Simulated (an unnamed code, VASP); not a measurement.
# Two plane-wave programs on MnAs

```
CELL_PARAMETERS angstrom
0.00000 2.82995 2.82995
2.82995 0.00000 2.82995
2.82995 2.82995 0.00000
ATOMIC_POSITIONS crystal
Mn 0.00000 0.00000 0.00000
As 0.25000 0.25000 0.25000
```

Alike in both runs: task single point; functional r2SCAN; k mesh 12 × 12 × 12; occupations gaussian, width 0.05 eV; collinear spin.

|  | VASP | unnamed code |
| --- | --- | --- |
| version | VASP 6.6.1 | unnamed code |
| potentials or method | VASP PAW PBE potentials, release 64 (Mn_pv, As) | scalar-relativistic, plane waves, PAW |
| plane-wave cutoff (eV) | 520 | 500 |
| valence electrons in the cell | 18 | 30 |

|  | VASP | unnamed code | unnamed code less VASP |
| --- | --- | --- | --- |
| gap on the k mesh at the Fermi level (eV) | none | none | - |
| pressure (GPa) | 2.3 | 2.2 | -0.04 |
| net moment per atom (μB) | 2.00 | 2.00 | 0.000 |
| size of the moment on the site where the two differ most (μB) | 4.02 | 3.89 | -0.128 |

VASP's potentials were made for PBE, not for r2SCAN. Site moments also hang on the region over which each program counts them. A gap of «none» marks a metal or a gap that the smearing closes. VASP's potentials hold 18 valence electrons a cell and the unnamed code's 30, so a difference there can come from the potentials and not from the codes. The unnamed code's warnings: stability check not made.

How long it took:

|  | VASP | unnamed code |
| --- | --- | --- |
| wall time | not given | 25 s |
| run on | 1 core | 2 threads |
| processor | Intel Xeon Platinum 8488C (Sapphire Rapids) | Arm Neoverse V1 |
| launch command | `mpirun -np 1 vasp_std > vasp.out` | `dft run input.yaml --threads 2 --pin off --max-ram 2662MiB --backend cpu --events-out ev --progress --plain --runs-dir out` |

Each run was timed once on a shared host, so it is rough. A run may also have computed things that aren't shown. The unnamed code was a development build. These times show the scale of the cost.
